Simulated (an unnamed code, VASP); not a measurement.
# Two plane-wave programs on NaI

File INCAR:

```
PREC = Accurate
ENCUT = 520
EDIFF = 1E-7
ISMEAR = -1
SIGMA = 0.02
LREAL = F
LASPH = T
NELM = 80
ALGO = Normal
ISIF = 2
LWAVE = F
LCHARG = F
GGA = PE
NBANDS = 14
```

KPOINTS

```
Automatic mesh
0
Gamma
  6 6 6
```

Contents of POSCAR:

```
NaI
1.0
    3.8490152539      0.0000000000      0.0000000000
    0.0000000000      4.0405366932      0.0000000000
    0.0000000000      0.0000000000      4.0405366932
Na I
1 1
Direct
    0.0000000000      0.0000000000      0.0000000000
    0.5000000000      0.5000000000      0.5000000000
```

Input for the unnamed code:

```yaml
crystal:
  lattice:
    - [3.8490152539, 0.0, 0.0]
    - [0.0, 4.0405366932, 0.0]
    - [0.0, 0.0, 4.0405366932]
  atoms:
    - { symbol: Na, position: [0.0, 0.0, 0.0] }
    - { symbol: I, position: [0.5, 0.5, 0.5] }
kpoints:
  mp_grid: { grid: [6, 6, 6] }
  band_path:
    path:
      - [0.0, 0.0, 0.0]
      - [0.0, 0.5, 0.0]
      - [0.5, 0.5, 0.0]
      - [0.5, 0.5, 0.5]
      - [0.0, 0.5, 0.5]
    npoints: 1
hamiltonian:
  xc: pbe
scf:
  occupations: { method: fermi_dirac, width: 0.02 }
  n_extra_bands: 4
output:
  forces: true
  stress: true
  eigenvalues: true
```

Change from the starting cell: uniaxial_x strain -4.7%.

Alike in both runs: task single point; functional PBE; k mesh 6 × 6 × 6; occupations fermi-dirac, width 0.02 eV; no spin polarisation.

```csv
,VASP,unnamed code
version,VASP 6.6.1,unnamed code
potentials or method,"VASP PAW PBE potentials, release 64 (Na_pv, I)","plane waves, PAW"
plane-wave cutoff (eV),520,420
valence electrons in the cell,14,26
```

|  | VASP | unnamed code | unnamed code less VASP |
| --- | --- | --- | --- |
| gap on the k mesh at the Fermi level (eV) | 2.09 | 2.10 | +0.003 |
| pressure (GPa) | 1.3 | 1.3 | -0.01 |
| traceless stress, the component that is largest in VASP (GPa) | 1.85 | 1.86 | +0.002 |

With one functional, cell and mesh, what is left measures potentials, basis and numerics. VASP's potentials hold 14 valence electrons a cell and the unnamed code's 26, so a difference there can come from the potentials and not from the codes.

Spin-orbit coupling is off throughout.

Time and hardware:

|  | unnamed code | VASP |
| --- | --- | --- |
| wall time | 2 s | not given |
| run on | 4 threads | 1 core |
| processor | Arm Neoverse N1 | Intel Xeon 6975P-C (Granite Rapids) |
| launch command | `dft run input.yaml --threads 4 --pin off --max-ram 3686MiB --backend cpu --events-out ev --progress --plain --runs-dir out` | `mpirun -np 1 vasp_std > vasp.out` |

Each time is that of a single run on a host shared with other jobs, which can slow it. A time includes anything else that the run computed. The unnamed code was a development build.
